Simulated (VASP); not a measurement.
## PaS: single point with PBE

Crystal: PaS.

```
CELL_PARAMETERS angstrom
0.00000 3.08089 3.08089
3.08089 0.00000 3.08089
3.08089 3.08089 0.00000
ATOMIC_POSITIONS crystal
Pa 0.00000 0.00000 0.00000
S 0.25000 0.25000 0.25000
```

* Program: VASP 6.6.1
* Task: single point
* Functional: PBE
* Potentials or basis: VASP PAW PBE potentials, release 64 (Pa, S)
* Cutoff: 520 eV
* k mesh: 6 × 6 × 6
* Occupations: gaussian, width 0.05 eV
* Spin: collinear spin
* Starting moments: [0.72, 0.0] μB
* Dipole correction: no
* Further INCAR settings: ALGO = Normal; EDIFF = 1e-07; NBANDS = 20

| Quantity | Value |
| --- | --- |
| Pressure | -0.2 GPa |
| Net moment | 1.04 μB per cell |
| Site moments | Pa +0.83; S -0.01 μB |
| Valence electrons inside the program's atomic spheres | Pa 10.55; S 3.80 |

Levels at points of the mesh, in eV from the Fermi level:
Spin up:
| k point | band 7 | band 8 | band 9 | band 10 | band 11 | band 12 | band 13 | band 14 |
| --- | --- | --- | --- | --- | --- | --- | --- | --- |
| (0.00, 0.00, 0.00) | -5.30 | -5.30 | -1.51 | 0.23 | 0.23 | 0.23 | 0.74 | 0.74 |
| (0.50, 0.00, 0.00) | -4.80 | -4.80 | -0.40 | -0.28 | 0.07 | 0.07 | 0.46 | 0.46 |
| (0.50, 0.50, 0.00) | -3.83 | -3.83 | -0.51 | -0.41 | 0.10 | 0.18 | 0.18 | 0.62 |
Spin down:
| k point | band 5 | band 6 | band 7 | band 8 | band 9 | band 10 | band 11 | band 12 | band 13 | band 14 |
| --- | --- | --- | --- | --- | --- | --- | --- | --- | --- | --- |
| (0.00, 0.00, 0.00) | -14.35 | -5.19 | -5.19 | -5.19 | -1.11 | 0.71 | 0.71 | 0.71 | 1.04 | 1.04 |
| (0.50, 0.00, 0.00) | -13.37 | -4.69 | -4.69 | -4.65 | 0.05 | 0.23 | 0.35 | 0.35 | 0.95 | 0.95 |
| (0.50, 0.50, 0.00) | -13.01 | -5.81 | -3.73 | -3.73 | -0.29 | 0.12 | 0.37 | 0.62 | 0.62 | 1.13 |

Wall time 42 s on 1 thread of Intel(R) Xeon(R) Platinum 8488C (Sapphire Rapids), on a shared host, peak memory 0.22 GiB.

Caveat: spin-orbit coupling is left out, which moves the levels of the heavy elements.
